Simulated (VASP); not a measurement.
# SbP (P3m1) in VASP: single point with PBE

Aim: the single point of SbP with PBE.

All numbers are computed with VASP 6.6.1; they aren't measurements. Logs are shortened: lines on timing, memory, paths and dates and some standing lists are left out, and cuts for length are marked.

### 1 The cell of the first run

Symmetry: P3m1, No. 156, trigonal system. The conventional cell has a = 3.795 Å, b = 3.795 Å, c = 4.491 Å, α = 90.00°, β = 90.00°, γ = 120.00°. Sb (site symmetry 3m) has 3 P at 2.61 Å within 3.4 Å. P (site symmetry 3m) has 3 Sb at 2.61 Å within 3.4 Å.

The cell was generated, and may not be a known phase.

### 2 Single point, PBE

The input, INCAR:

```
ALGO     = Normal         # electronic algorithm
EDIFF    = 1E-6           # SCF threshold, eV
ENCUT    = 500            # plane-wave cutoff, eV
GGA      = PE             # functional
GGA_COMPAT= F            
ISIF     = 2              # what is computed and relaxed
ISMEAR   = 0              # smearing method
LASPH    = T              # aspherical terms in the spheres
LCHARG   = F              # write CHGCAR
LREAL    = F              # projectors in reciprocal space
LWAVE    = F              # write WAVECAR
NBANDS   = 12             # bands
NELM     = 120            # most SCF steps
PREC     = Accurate       # precision mode
SIGMA    = 0.1            # smearing width, eV
```

The input, KPOINTS:

```
k-points
0
Gamma
  6 6 4
```

The input, POSCAR:

```
SbP
1.0
    3.7952478468      0.0000000000      0.0000000000
   -1.8976239234      3.2867810490      0.0000000000
    0.0000000000      0.0000000000      4.4908253808
Sb P
1 1
Direct
    0.6666666667      0.3333333333      0.7580443576
    0.0000000000      0.0000000000      0.4413769024
```

Potentials or basis: VASP PAW PBE potentials, release 64 (Sb, P).

Run with:

```bash
$ cat potpaw_PBE.64/Sb/POTCAR potpaw_PBE.64/P/POTCAR > POTCAR
$ mpirun -np 1 vasp_std > vasp.out
```

OUTCAR:

```text
EDIFF = 1E-6
   ENCUT = 500
   GGA = PE
   ISIF = 2
   ISMEAR = 0
   LASPH = T
   LREAL = F
   NELM = 120
   PREC = Accurate

 ion  position               nearest neighbor table
   1  0.667  0.333  0.758-   2 2.61   2 2.61   2 2.61
   2  0.000  0.000  0.441-   1 2.61   1 2.61   1 2.61

  LATTYP: Found a hexagonal cell.
 ALAT       =     3.7952478468
 C/A-ratio  =     1.1832759182

  Lattice vectors:

 A1 = (   3.7952478468,   0.0000000000,   0.0000000000)
 A2 = (  -1.8976239234,   3.2867810490,   0.0000000000)
 A3 = (   0.0000000000,   0.0000000000,   4.4908253808)

Analysis of symmetry for initial positions (statically):
=====================================================================
 Subroutine PRICEL returns:
 Original cell was already a primitive cell.

 Routine SETGRP: Setting up the symmetry group for a
 hexagonal supercell.

 Subroutine GETGRP returns: Found  6 space group operations
 (whereof  6 operations were pure point group operations)
 out of a pool of 24 trial point group operations.

The static configuration has the point symmetry C_3v.

Analysis of symmetry for dynamics (positions and initial velocities):
=====================================================================
 Subroutine PRICEL returns:
 Original cell was already a primitive cell.

 Routine SETGRP: Setting up the symmetry group for a
 hexagonal supercell.

 Subroutine GETGRP returns: Found  6 space group operations
 (whereof  6 operations were pure point group operations)
 out of a pool of 24 trial point group operations.

The dynamic configuration has the point symmetry C_3v.

 Subroutine INISYM returns: Found  6 space group operations
 (whereof  6 operations are pure point group operations),
 and found     1 'primitive' translations

----------------------------------------------------------------------------------------

                                     Primitive cell

  volume of cell :      56.0192

  direct lattice vectors                    reciprocal lattice vectors
     3.795247847  0.000000000  0.000000000     0.263487403  0.152124523  0.000000000
    -1.897623923  3.286781049  0.000000000     0.000000000  0.304249046  0.000000000
     0.000000000  0.000000000  4.490825381     0.000000000  0.000000000  0.222676215

  length of vectors
     3.795247847  3.795247847  4.490825381     0.304249046  0.304249046  0.222676215

  position of ions in fractional coordinates (direct lattice)
     0.666666667  0.333333333  0.758044358
     0.000000000  0.000000000  0.441376902

  ion indices of the primitive-cell ions
   primitive index   ion index
                 1           1
                 2           2

----------------------------------------------------------------------------------------

 KPOINTS: k-points

Automatic generation of k-mesh.
 Grid dimensions read from file:
 generate k-points for:    6    6    4

 Generating k-lattice:

  Cartesian coordinates                     Fractional coordinates (reciprocal lattice)
     0.043914567  0.025354087  0.000000000     0.166666667  0.000000000  0.000000000
     0.000000000  0.050708174  0.000000000     0.000000000  0.166666667  0.000000000
     0.000000000  0.000000000  0.055669054     0.000000000  0.000000000  0.250000000

  Length of vectors
     0.050708174  0.050708174  0.055669054

  Shift w.r.t. Gamma in fractional coordinates (k-lattice)
     0.000000000  0.000000000  0.000000000

 Subroutine IBZKPT returns following result:
 ===========================================

 Found     24 irreducible k-points:

 Following reciprocal coordinates:
            Coordinates               Weight
  0.000000  0.000000  0.000000      1.000000
  0.166667 -0.000000  0.000000      6.000000
  0.333333 -0.000000  0.000000      6.000000
  0.500000  0.000000  0.000000      3.000000
  0.166667  0.166667  0.000000      6.000000
  0.333333  0.166667  0.000000     12.000000
[... 16 lines left out ...]
  0.333333  0.166667  0.500000     12.000000
  0.333333  0.333333  0.500000      2.000000
   k-points           NKPTS =     24   k-points in BZ     NKDIM =     24   number of bands    NBANDS=     12
   number of dos      NEDOS =    301   number of ions     NIONS =      2
   total plane-waves  NPLWV =  28224
   dimension x,y,z NGX =    28 NGY =   28 NGZ =   36
   dimension x,y,z NGXF=    56 NGYF=   56 NGZF=   72
   ions per type =               1   1
   NGX,Y,Z   is equivalent  to a cutoff of  12.27, 12.27, 13.33 a.u.
   NGXF,Y,Z  is equivalent  to a cutoff of  24.53, 24.53, 26.65 a.u.
 SYSTEM =  unknown system
   PREC   = accura    normal or accurate (medium, high low for compatibility)
   ISTART =      0    job   : 0-new  1-cont  2-samecut
   ICHARG =      2    charge: 1-file 2-atom 10-const
   ISPIN  =      1    spin polarized calculation?
   LNONCOLLINEAR =      F non collinear calculations
   LSORBIT =      F    spin-orbit coupling
   LASPH  =      T    aspherical Exc in radial PAW
   ENCUT  =  500.0 eV  36.75 Ry    6.06 a.u.   6.92  6.92  8.19*2*pi/ulx,y,z
   NELM   =    120;   NELMIN=  2; NELMDL= -5     # of ELM steps
   EDIFF  = 0.1E-05   stopping-criterion for ELM
   LREAL  =      F    real-space projection
   EDIFFG = 0.1E-04   stopping-criterion for IOM
   NSW    =      0    number of steps for IOM
   IBRION =     -1    ionic relax: 0-MD 1-quasi-New 2-CG
   NFREE  =      0    steps in history (QN), initial steepest desc. (CG)
   ISIF   =      2    stress and relaxation
   ISYM   =      2    0-nonsym 1-usesym 2-fastsym
   POTIM  = 0.5000    time-step for ionic-motion
   TEBEG  =    0.0;   TEEND  =   0.0 temperature during run
   PSTRESS=    0.0 pullay stress
   NELECT =      10.0000    total number of electrons
   NUPDOWN=      -1.0000    fix difference up-down
   EMIN   =  10.00;   EMAX   =-10.00  energy-range for DOS
   EFERMI =   0.00;   METHOD = LEGACY
   ISMEAR =     0;   SIGMA  =   0.10  broadening in eV -4-tet -1-fermi 0-gaus
   EFERMI_NEDOS =   21; number of points for ismear=-14 and -15
   IALGO  =     38    algorithm
   IMIX   =      4    mixing-type and parameters
     AMIX     =   0.40;   BMIX     =  1.00
     AMIX_MAG =   1.60;   BMIX_MAG =  1.00
  volume/ion in A,a.u.               =      28.01       189.02
  Fermi-wavevector in a.u.,A,eV,Ry     =   0.921784  1.741919 11.560675  0.849686
  Thomas-Fermi vector in A             =   2.047239
   LORBIT       =      0    0 simple, 1 ext, 2 COOP (PROOUT), +10 PAW based schemes
   GGA     = PE    functional components
   LHFCALC =     F    Hartree Fock is set to
   AEXX    =    0.0000 exact exchange contribution
   IVDW    =     0    specifies the selected vdW correction
   LEPSILON=     F    determine dielectric tensor
   LRPA    =     F    only Hartree local field effects (RPA)
 non-spin polarized calculation
 Gauss-broadening in eV      SIGMA  =   0.10
  energy-cutoff  :      500.00
  volume of cell :       56.02
 maximum number of plane-waves:      1443
   NGX = 13   NGY = 13   NGZ = 17

 number of electron      10.0000000 magnetization

 number of electron       9.9999999 magnetization

 Free energy of the ion-electron system (eV)
  ---------------------------------------------------
  ext. energy  EPLUGINS =         0.00000000
  ---------------------------------------------------
  free energy    TOTEN  =        -9.25500991 eV

  energy without entropy =       -9.25340155  energy(sigma->0) =       -9.25420573

 E-fermi :   5.6055     XC(G=0):  -9.0274

 val. band max:        5.5369670397   @ k =   0.1667  -0.0000   0.5000
 cond. band min:       5.7927911521   @ k =   0.0000   0.3333   0.2500
 fundamental gap:      0.2558241123
 Fermi energy:         5.6055108778

 k-point     1 :       0.0000    0.0000    0.0000
  band No.  band energies     occupation
      1      -7.7612      2.00000
      2      -0.6218      2.00000
      3       2.8886      2.00000
      4       4.1821      2.00000
      5       4.1821      2.00000
      6       7.0658      0.00000
      7       7.9172      0.00000
      8       7.9172      0.00000
      9      12.8702      0.00000
     10      13.7622      0.00000
     11      14.2049      0.00000
     12      14.2049      0.00000

 k-point     2 :       0.1667   -0.0000    0.0000
  band No.  band energies     occupation
      1      -7.4243      2.00000
      2      -0.8840      2.00000
      3       2.7976      2.00000
      4       3.1652      2.00000
      5       3.6220      2.00000
      6       6.8639      0.00000
      7       8.6537      0.00000
      8       8.7780      0.00000
      9      12.1622      0.00000
     10      12.4547      0.00000
     11      13.9626      0.00000
     12      14.6781      0.00000

 k-point     3 :       0.3333   -0.0000    0.0000
  band No.  band energies     occupation
      1      -6.4704      2.00000
      2      -2.2552      2.00000
      3       2.1840      2.00000
      4       2.8528      2.00000
      5       3.7477      2.00000
      6       5.9237      0.00001
      7       8.3568      0.00000
      8       9.4634      0.00000
      9      10.3540      0.00000
     10      13.2382      0.00000
     11      14.6141      0.00000
     12      14.9585      0.00000

 k-point     4 :       0.5000    0.0000    0.0000
  band No.  band energies     occupation
      1      -5.5331      2.00000
      2      -3.5583      2.00000
      3       2.4007      2.00000
      4       2.5533      2.00000
      5       3.9027      2.00000
      6       6.0643      0.00000
      7       7.1380      0.00000
      8       9.4693      0.00000
      9       9.6125      0.00000
     10      14.1153      0.00000
     11      14.7032      0.00000
     12      14.9956      0.00000

 k-point     5 :       0.1667    0.1667    0.0000
  band No.  band energies     occupation
      1      -6.7723      2.00000
      2      -1.7131      2.00000
      3       2.2517      2.00000
      4       2.4854      2.00000
      5       3.6137      2.00000
      6       7.1694      0.00000
      7       8.3109      0.00000
      8       9.2373      0.00000
      9      11.1488      0.00000
     10      11.6573      0.00000
     11      13.5605      0.00000
     12      15.0184      0.00000
[... 228 lines left out ...]
      1      -5.2397      2.00000
      2      -3.3373      2.00000
      3       0.7687      2.00000
      4       2.4301      2.00000
      5       2.8816      2.00000
      6       6.5569      0.00000
      7       8.0607      0.00000
      8       8.7851      0.00000
      9      13.8918      0.00000
     10      14.3053      0.00000
     11      15.5818      0.00000
     12      15.7492      0.00000

 k-point    22 :       0.1667    0.1667    0.5000
  band No.  band energies     occupation
      1      -6.4279      2.00000
      2      -2.3197      2.00000
      3       1.0675      2.00000
      4       2.6133      2.00000
      5       4.4709      2.00000
      6       7.2092      0.00000
      7       8.5775      0.00000
      8       8.8254      0.00000
      9      11.6213      0.00000
     10      13.6139      0.00000
     11      14.1692      0.00000
     12      14.9026      0.00000

 k-point    23 :       0.3333    0.1667    0.5000
  band No.  band energies     occupation
      1      -5.3344      2.00000
      2      -3.0850      2.00000
      3       0.8496      2.00000
      4       1.7867      2.00000
      5       2.9105      2.00000
      6       6.4154      0.00000
      7       8.4537      0.00000
      8       9.9885      0.00000
      9      12.9101      0.00000
     10      14.4379      0.00000
     11      15.1304      0.00000
     12      15.8903      0.00000

 k-point    24 :       0.3333    0.3333    0.5000
  band No.  band energies     occupation
      1      -4.5787      2.00000
      2      -3.7025      2.00000
      3       0.7765      2.00000
      4       1.8077      2.00000
      5       2.1280      2.00000
      6       5.4493      1.97283
      7      10.3909      0.00000
      8      10.4626      0.00000
      9      12.7505      0.00000
     10      14.5507      0.00000
     11      14.7736      0.00000
     12      16.0135      0.00000

------------------------ aborting loop because EDIFF is reached ----------------------------------------

  FORCE on cell =-STRESS in cart. coord.  units (eV):
  Direction    XX          YY          ZZ          XY          YZ          ZX
  --------------------------------------------------------------------------------------
  -------------------------------------------------------------------------------------
  Total       -0.2491065     -0.2491065      0.0872104      0.0000000     -0.0000000      0.0000000
  in kB       -7.1245686     -7.1245686      2.4942606      0.0000000     -0.0000000      0.0000000
  external PRESSURE =      -3.9182922 kB  Pullay stress =       0.0000000 kB

 VOLUME and BASIS-vectors are now :
 -----------------------------------------------------------------------------
  energy-cutoff  :      500.00
  volume of cell :       56.02
      direct lattice vectors                 reciprocal lattice vectors
     3.795247847  0.000000000  0.000000000     0.263487403  0.152124523  0.000000000
    -1.897623923  3.286781049  0.000000000     0.000000000  0.304249046  0.000000000
     0.000000000  0.000000000  4.490825381     0.000000000  0.000000000  0.222676215

 POSITION                                       TOTAL-FORCE (eV/Angst)
 -----------------------------------------------------------------------------------
      1.89762      1.09559      3.40424         0.000000     -0.000000      0.062417
      0.00000      0.00000      1.98215         0.000000      0.000000     -0.062417
 -----------------------------------------------------------------------------------
    total drift:                               -0.000000      0.000000      0.000036

  FREE ENERGIE OF THE ION-ELECTRON SYSTEM (eV)
  ---------------------------------------------------
  free  energy   TOTEN  =        -9.2550099107 eV

  energy  without entropy=       -9.2534015472  energy(sigma->0) =       -9.25420573
```

It took 23 s on 1 thread of Intel Xeon 8481C, shared host; peak memory 0.17 GiB.

What came out:

```yaml
Free_energy: -9.2550 eV
Pressure: -0.4 GPa
Largest_force: 0.062 eV/Å
Band_gap_on_the_k_mesh: zero (bands 5 and 6 overlap by 0.65 eV)
```

Forces in eV/Å, atoms in the order of the input:
```
Sb   0.000  0.000  0.062
P    0.000  0.000 -0.062
```

Levels at points of the mesh, in eV from the Fermi level:
| k point | band 3 | band 4 | band 5 | band 6 | band 7 | band 8 |
| --- | --- | --- | --- | --- | --- | --- |
| (0.00, 0.00, 0.00) | -2.72 | -1.42 | -1.42 | 1.46 | 2.31 | 2.31 |
| (0.50, 0.00, 0.00) | -3.20 | -3.05 | -1.70 | 0.46 | 1.53 | 3.86 |
| (0.00, 0.00, 0.50) | -1.20 | -1.20 | 0.49 | 0.99 | 2.32 | 2.32 |
| (0.50, 0.00, 0.50) | -4.84 | -3.18 | -2.72 | 0.95 | 2.46 | 3.18 |

Caveat: spin-orbit coupling is left out, which moves the levels of the heavy elements; this functional lacks dispersion, which binds layers or chains, so the pressure and a relaxed spacing across them are unreliable.

The gap in the log of VASP goes by the Fermi energy; the results here count the filled bands.